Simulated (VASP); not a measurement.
# Cu (Fm-3m) in VASP: single point with PBE

Aim: the single point of Cu with PBE.

All numbers are computed with VASP 6.6.1; they aren't measurements. Logs are shortened: lines on timing, memory, paths and dates and some standing lists are left out, and cuts for length are marked.

## Step 1: The cell of the first run

The structure is cubic, space group Fm-3m (No. 225). The conventional cell has a = 3.629 Å, b = 3.629 Å, c = 3.629 Å, α = 90.00°, β = 90.00°, γ = 90.00°. Within 3.4 Å of Cu (site symmetry m-3m) lie 12 Cu at 2.57 Å.

## Step 2: Single point, PBE

INCAR reads:

```
  ALGO = Normal
  EDIFF = 1E-6
  ENCUT = 600
  GGA = PE
  GGA_COMPAT = False
  ISIF = 2
  ISMEAR = 0
  LASPH = True
  LCHARG = False
  LREAL = False
  LWAVE = False
  NBANDS = 12
  NELM = 120
  PREC = Accurate
  SIGMA = 0.1
```

KPOINTS reads:

```
k-points
0
Gamma
  20 20 20
```

POSCAR reads:

```
Cu
1.0
    0.0000000000      1.8146859627      1.8146859627
    1.8146859627      0.0000000000      1.8146859627
    1.8146859627      1.8146859627      0.0000000000
Cu
1
Direct
    0.0000000000      0.0000000000      0.0000000000
```

Potentials or basis: VASP PAW PBE potentials, release 64 (Cu).

Command:

```console
cat potpaw_PBE.64/Cu/POTCAR > POTCAR
mpirun -np 1 vasp_std > vasp.out
```

OUTCAR:

```text
EDIFF = 1E-6
   ENCUT = 600
   GGA = PE
   ISIF = 2
   ISMEAR = 0
   LASPH = True
   LREAL = False
   NELM = 120
   PREC = Accurate

 ion  position               nearest neighbor table
   1  0.000  0.000  0.000-

  LATTYP: Found a face centered cubic cell.
 ALAT       =     3.6293719254

  Lattice vectors:

 A1 = (   0.0000000000,   1.8146859627,   1.8146859627)
 A2 = (   1.8146859627,   0.0000000000,   1.8146859627)
 A3 = (   1.8146859627,   1.8146859627,   0.0000000000)

Analysis of symmetry for initial positions (statically):
=====================================================================
 Subroutine PRICEL returns:
 Original cell was already a primitive cell.

 Routine SETGRP: Setting up the symmetry group for a
 face centered cubic supercell.

 Subroutine GETGRP returns: Found 48 space group operations
 (whereof 48 operations were pure point group operations)
 out of a pool of 48 trial point group operations.

The static configuration has the point symmetry O_h .

Analysis of symmetry for dynamics (positions and initial velocities):
=====================================================================
 Subroutine PRICEL returns:
 Original cell was already a primitive cell.

 Routine SETGRP: Setting up the symmetry group for a
 face centered cubic supercell.

 Subroutine GETGRP returns: Found 48 space group operations
 (whereof 48 operations were pure point group operations)
 out of a pool of 48 trial point group operations.

The dynamic configuration has the point symmetry O_h .

 Subroutine INISYM returns: Found 48 space group operations
 (whereof 48 operations are pure point group operations),
 and found     1 'primitive' translations

----------------------------------------------------------------------------------------

                                     Primitive cell

  volume of cell :      11.9518

  direct lattice vectors                    reciprocal lattice vectors
     0.000000000  1.814685963  1.814685963    -0.275529767  0.275529767  0.275529767
     1.814685963  0.000000000  1.814685963     0.275529767 -0.275529767  0.275529767
     1.814685963  1.814685963  0.000000000     0.275529767  0.275529767 -0.275529767

  length of vectors
     2.566353500  2.566353500  2.566353500     0.477231555  0.477231555  0.477231555

  position of ions in fractional coordinates (direct lattice)
     0.000000000  0.000000000  0.000000000

  ion indices of the primitive-cell ions
   primitive index   ion index
                 1           1

----------------------------------------------------------------------------------------

 KPOINTS: k-points

Automatic generation of k-mesh.
 Grid dimensions read from file:
 generate k-points for:   20   20   20

 Generating k-lattice:

  Cartesian coordinates                     Fractional coordinates (reciprocal lattice)
    -0.013776488  0.013776488  0.013776488     0.050000000  0.000000000  0.000000000
     0.013776488 -0.013776488  0.013776488     0.000000000  0.050000000  0.000000000
     0.013776488  0.013776488 -0.013776488     0.000000000  0.000000000  0.050000000

  Length of vectors
     0.023861578  0.023861578  0.023861578

  Shift w.r.t. Gamma in fractional coordinates (k-lattice)
     0.000000000  0.000000000  0.000000000

 Subroutine IBZKPT returns following result:
 ===========================================

 Found    256 irreducible k-points:

 Following reciprocal coordinates:
            Coordinates               Weight
  0.000000  0.000000  0.000000      1.000000
  0.050000  0.000000  0.000000      8.000000
  0.100000  0.000000  0.000000      8.000000
  0.150000  0.000000  0.000000      8.000000
  0.200000  0.000000  0.000000      8.000000
  0.250000  0.000000  0.000000      8.000000
[... 16 lines left out ...]
 -0.400000  0.050000  0.000000     24.000000
 -0.350000  0.050000  0.000000     24.000000
 [... further k-points ...]
   k-points           NKPTS =    256   k-points in BZ     NKDIM =    256   number of bands    NBANDS=     12
   number of dos      NEDOS =    301   number of ions     NIONS =      1
   total plane-waves  NPLWV =  13824
   dimension x,y,z NGX =    24 NGY =   24 NGZ =   24
   dimension x,y,z NGXF=    48 NGYF=   48 NGZF=   48
   ions per type =               1
   NGX,Y,Z   is equivalent  to a cutoff of  15.55, 15.55, 15.55 a.u.
   NGXF,Y,Z  is equivalent  to a cutoff of  31.09, 31.09, 31.09 a.u.
 SYSTEM =  unknown system
   PREC   = accura    normal or accurate (medium, high low for compatibility)
   ISTART =      0    job   : 0-new  1-cont  2-samecut
   ICHARG =      2    charge: 1-file 2-atom 10-const
   ISPIN  =      1    spin polarized calculation?
   LNONCOLLINEAR =      F non collinear calculations
   LSORBIT =      F    spin-orbit coupling
   LASPH  =      T    aspherical Exc in radial PAW
   ENCUT  =  600.0 eV  44.10 Ry    6.64 a.u.   5.13  5.13  5.13*2*pi/ulx,y,z
   NELM   =    120;   NELMIN=  2; NELMDL= -5     # of ELM steps
   EDIFF  = 0.1E-05   stopping-criterion for ELM
   LREAL  =      F    real-space projection
   EDIFFG = 0.1E-04   stopping-criterion for IOM
   NSW    =      0    number of steps for IOM
   IBRION =     -1    ionic relax: 0-MD 1-quasi-New 2-CG
   NFREE  =      0    steps in history (QN), initial steepest desc. (CG)
   ISIF   =      2    stress and relaxation
   ISYM   =      2    0-nonsym 1-usesym 2-fastsym
   POTIM  = 0.5000    time-step for ionic-motion
   TEBEG  =    0.0;   TEEND  =   0.0 temperature during run
   PSTRESS=    0.0 pullay stress
   NELECT =      11.0000    total number of electrons
   NUPDOWN=      -1.0000    fix difference up-down
   EMIN   =  10.00;   EMAX   =-10.00  energy-range for DOS
   EFERMI =   0.00;   METHOD = LEGACY
   ISMEAR =     0;   SIGMA  =   0.10  broadening in eV -4-tet -1-fermi 0-gaus
   EFERMI_NEDOS =   21; number of points for ismear=-14 and -15
   IALGO  =     38    algorithm
   IMIX   =      4    mixing-type and parameters
     AMIX     =   0.40;   BMIX     =  1.00
     AMIX_MAG =   1.60;   BMIX_MAG =  1.00
  volume/ion in A,a.u.               =      11.95        80.65
  Fermi-wavevector in a.u.,A,eV,Ry     =   1.592432  3.009260 34.502196  2.535840
  Thomas-Fermi vector in A             =   2.690818
   LORBIT       =      0    0 simple, 1 ext, 2 COOP (PROOUT), +10 PAW based schemes
   GGA     = PE    functional components
   LHFCALC =     F    Hartree Fock is set to
   AEXX    =    0.0000 exact exchange contribution
   IVDW    =     0    specifies the selected vdW correction
   LEPSILON=     F    determine dielectric tensor
   LRPA    =     F    only Hartree local field effects (RPA)
 non-spin polarized calculation
 Gauss-broadening in eV      SIGMA  =   0.10
  energy-cutoff  :      600.00
  volume of cell :       11.95
 maximum number of plane-waves:       415
 NGX is ok and might be reduce to    24

 number of electron      10.9999998 magnetization

 Free energy of the ion-electron system (eV)
  ---------------------------------------------------
  ext. energy  EPLUGINS =         0.00000000
  ---------------------------------------------------
  free energy    TOTEN  =        -3.72942137 eV

  energy without entropy =       -3.72808839  energy(sigma->0) =       -3.72875488

 E-fermi :   7.4124     XC(G=0): -12.6568

 val. band max:        7.3936660736   @ k =   0.5000   0.2500   0.1000
 cond. band min:       7.4594417874   @ k =   0.5000   0.3500   0.1500
 fundamental gap:      0.0657757139
 Fermi energy:         7.4123599412

 k-point     1 :       0.0000    0.0000    0.0000
  band No.  band energies     occupation
      1      -1.8220      2.00000
      2       4.4496      2.00000
      3       4.4496      2.00000
      4       4.4496      2.00000
      5       5.2566      2.00000
      6       5.2566      2.00000
      7      29.9373      0.00000
      8      32.4897      0.00000
      9      32.4897      0.00000
     10      32.4897      0.00000
     11      34.9727      0.00000
     12      34.9727      0.00000

 k-point     2 :       0.0500    0.0000    0.0000
  band No.  band energies     occupation
      1      -1.7316      2.00000
      2       4.4305      2.00000
      3       4.4667      2.00000
      4       4.4667      2.00000
      5       5.2497      2.00000
      6       5.2497      2.00000
      7      29.4303      0.00000
      8      31.2780      0.00000
      9      32.1844      0.00000
     10      32.1844      0.00000
     11      35.4079      0.00000
     12      35.4079      0.00000

 k-point     3 :       0.1000    0.0000    0.0000
  band No.  band energies     occupation
      1      -1.4627      2.00000
      2       4.3776      2.00000
      3       4.5126      2.00000
      4       4.5126      2.00000
      5       5.2344      2.00000
      6       5.2344      2.00000
      7      27.3852      0.00000
      8      30.6545      0.00000
      9      31.5934      0.00000
     10      31.5934      0.00000
     11      36.3589      0.00000
     12      36.3589      0.00000
[... 286 lines left out ...]
 k-point    23 :      -0.4000    0.0500    0.0000
  band No.  band energies     occupation
      1       2.3168      2.00000
      2       4.4261      2.00000
      3       4.4714      2.00000
      4       5.1696      2.00000
      5       5.6932      2.00000
      6       6.1601      2.00000
      7      12.8087      0.00000
      8      27.1621      0.00000
      9      29.0874      0.00000
     10      29.6959      0.00000
     11      32.6477      0.00000
     12      34.0176      0.00000

 k-point    24 :      -0.3500    0.0500    0.0000
  band No.  band energies     occupation
      1       1.9676      2.00000
      2       4.4756      2.00000
      3       4.5147      2.00000
      4       4.6506      2.00000
      5       5.5667      2.00000
      6       5.8454      2.00000
      7      14.6501      0.00000
      8      27.0955      0.00000
      9      29.4922      0.00000
     10      30.4039      0.00000
     11      32.7344      0.00000
     12      34.4560      0.00000

 [... further k-points ...]

------------------------ aborting loop because EDIFF is reached ----------------------------------------

  FORCE on cell =-STRESS in cart. coord.  units (eV):
  Direction    XX          YY          ZZ          XY          YZ          ZX
  --------------------------------------------------------------------------------------
  -------------------------------------------------------------------------------------
  Total        0.0509952      0.0509952      0.0509952      0.0000000      0.0000000      0.0000000
  in kB        6.8360530      6.8360530      6.8360530      0.0000000      0.0000000      0.0000000
  external PRESSURE =       6.8360530 kB  Pullay stress =       0.0000000 kB

 VOLUME and BASIS-vectors are now :
 -----------------------------------------------------------------------------
  energy-cutoff  :      600.00
  volume of cell :       11.95
      direct lattice vectors                 reciprocal lattice vectors
     0.000000000  1.814685963  1.814685963    -0.275529767  0.275529767  0.275529767
     1.814685963  0.000000000  1.814685963     0.275529767 -0.275529767  0.275529767
     1.814685963  1.814685963  0.000000000     0.275529767  0.275529767 -0.275529767

 POSITION                                       TOTAL-FORCE (eV/Angst)
 -----------------------------------------------------------------------------------
      0.00000      0.00000      0.00000         0.000000      0.000000      0.000000
 -----------------------------------------------------------------------------------
    total drift:                               -0.000000      0.000000      0.000000

  FREE ENERGIE OF THE ION-ELECTRON SYSTEM (eV)
  ---------------------------------------------------
  free  energy   TOTEN  =        -3.7294213681 eV

  energy  without entropy=       -3.7280883876  energy(sigma->0) =       -3.72875488
```

Wall time 26 s (1 thread of Intel Xeon 8481C, shared host); peak memory 0.17 GiB.

What came out:

| Item | Value |
| --- | --- |
| Free energy | -3.7294 eV |
| Pressure | 0.7 GPa |
| Band gap on the k mesh | zero (an odd number of electrons rules out a gap without spin polarisation) |

The gap in the log of VASP goes by the Fermi energy; the results here count the filled bands.